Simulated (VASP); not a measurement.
Write the native input for VASP 6.6.1 that does the following.

| Property | Result |
| --- | --- |
| Task | relaxation of shape and atoms at fixed volume |
| Functional | PBE |
| Dispersion | D3(BJ) |
| Potentials or basis | VASP PAW PBE potentials, release 64 (B, N) |
| Cutoff | 600 eV |
| k mesh | 12 × 12 × 4 |
| Occupations | gaussian, width 0.02 eV |
| Spin | no spin polarisation |
| Dipole correction | no |
| Further INCAR settings | ALGO = Normal; EDIFF = 1e-07; IBRION = 2; EDIFFG = -0.01; NSW = 50; ISIF = 4 |

The structure of BN lies in POSCAR:

```
BN
1.0
    2.4785184527      0.0000000000      0.0000000000
   -1.2392592264      2.1464599438      0.0000000000
    0.0000000000      0.0000000000      6.3605654913
B N
2 2
Direct
    0.3333333333      0.6666666667      0.2500000000
    0.6666666667      0.3333333333      0.7500000000
    0.3333333333      0.6666666667      0.7500000000
    0.6666666667      0.3333333333      0.2500000000
```

These files were run (other wordings do the same):

INCAR

```
PREC = Accurate ; ENCUT = 600
EDIFF = 1E-7 ; ISMEAR = 0
SIGMA = 0.02 ; LREAL = False
LASPH = True ; NELM = 120
ALGO = Normal ; ISIF = 4
LWAVE = False ; LCHARG = False
GGA = PE ; IVDW = 12
IBRION = 2 ; NSW = 50
EDIFFG = -0.01 ; GGA_COMPAT = False
NELMIN = 4
```

KPOINTS

```
regular mesh
0
Gamma
  12 12 4
```

Potentials or basis: VASP PAW PBE potentials, release 64 (B, N).

The run is started by

```bash
$ cat potpaw_PBE.64/B/POTCAR potpaw_PBE.64/N/POTCAR > POTCAR
$ mpirun -np 1 vasp_std > vasp.out
```

It gave:

```yaml
Energy_gained_by_relaxing: 5.8 meV/atom
Ionic_steps: 3
Pressure_after_relaxing: 2.1 GPa
Band_gap_on_the_k_mesh: 4.14 eV (least direct gap 4.49 eV)
Dispersion_energy_per_atom: -0.152 eV
```

Wall time 57 s on 1 thread of Intel(R) Xeon(R) Processor (Emerald Rapids), with other jobs on the host, peak memory 0.18 GiB.
